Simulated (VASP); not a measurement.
## ZnSeS: relaxation of cell and atoms with PBE

Crystal: ZnSeS.

```xyz
6
Lattice="4.0113 0.0000 0.0000 -1.8501 4.9862 0.0000 -0.9014 -2.4445 7.6467" Properties=species:S:1:pos:R:3 pbc="T T T"
Zn    1.1420   -2.2187    7.3179
Zn    2.3983    1.8112    3.3588
Se   -1.0299    2.2180    1.0367
Se   -0.2517    3.2528    4.9629
S    -1.7340    4.3304    0.5996
S     0.4740    1.1321    4.3897
```

| Quantity | Value |
| --- | --- |
| Program | VASP 6.6.1 |
| Task | relaxation of cell and atoms |
| Functional | PBE |
| Potentials or basis | VASP PAW PBE potentials, release 64 (Zn, Se, S) |
| Cutoff | 600 eV |
| k mesh | 6 × 4 × 2 |
| Occupations | gaussian, width 0.1 eV |
| Spin | no spin polarisation |
| Dipole correction | no |
| Further INCAR settings | ALGO = Normal; EDIFF = 1e-07; IBRION = 2; EDIFFG = -0.04; NSW = 90; ISIF = 3 |

| Quantity | Value |
| --- | --- |
| Pressure after relaxing | 0.2 GPa |
| Largest force after relaxing | 0.032 eV/Å |
| Band gap on the k mesh | 0.89 eV (least direct gap 1.06 eV) |

Forces on the atoms (eV/Å):
```
Zn   0.001  0.013 -0.010
Zn  -0.015  0.006 -0.012
Se   0.010 -0.009  0.011
Se   0.002  0.007 -0.003
S   -0.010  0.009 -0.001
S    0.011 -0.027  0.015
```

Final structure:
```
Zn Se S
1.0
     4.01132    0.00000    0.00000
    -1.85014    4.98623    0.00000
    -0.90140   -2.44450    7.64667
Zn Se S
2 2 2
Cartesian
  1.1420 -2.2187 7.3179
  2.3983 1.8112 3.3588
  -1.0299 2.2180 1.0367
  -0.2517 3.2528 4.9629
  -1.7340 4.3304 0.5996
  0.4740 1.1321 4.3897
```

Levels at points of the mesh, in eV from the valence-band top:
| k point | band 20 | band 21 | band 22 | band 23 | band 24 | band 25 | band 26 | band 27 | band 28 |
| --- | --- | --- | --- | --- | --- | --- | --- | --- | --- |
| (0.00, 0.00, 0.00) | -1.78 | -1.59 | -0.64 | -0.37 | -0.17 | 2.23 | 2.91 | 3.18 | 3.79 |
| (0.50, 0.00, 0.00) | -2.98 | -1.18 | -1.07 | -0.51 | -0.30 | 3.19 | 3.32 | 3.82 | 4.04 |
| (0.00, 0.50, 0.00) | -1.96 | -1.51 | -0.78 | -0.47 | -0.05 | 1.04 | 1.57 | 3.32 | 3.77 |
| (0.50, 0.50, 0.00) | -2.41 | -1.99 | -1.61 | -0.83 | -0.53 | 0.92 | 1.40 | 3.64 | 4.18 |
| (0.00, 0.00, 0.50) | -2.06 | -0.98 | -0.66 | -0.47 | -0.30 | 2.86 | 2.96 | 3.49 | 3.87 |
| (0.50, 0.00, 0.50) | -2.17 | -1.82 | -0.66 | -0.43 | -0.29 | 2.66 | 3.20 | 3.26 | 3.89 |
| (0.00, 0.50, 0.50) | -2.05 | -1.19 | -0.62 | -0.53 | -0.30 | 1.07 | 1.66 | 3.27 | 3.78 |
| (0.50, 0.50, 0.50) | -2.39 | -2.33 | -1.59 | -0.87 | -0.58 | 0.89 | 1.39 | 3.61 | 3.99 |

Run time: 2.6 min on 1 thread of Oxide Virtual Turin-like Processor, on a shared host, peak memory 0.34 GiB.

Caveat: the relaxation stopped at its first step, so nothing moved. A k mesh can miss the band edges.
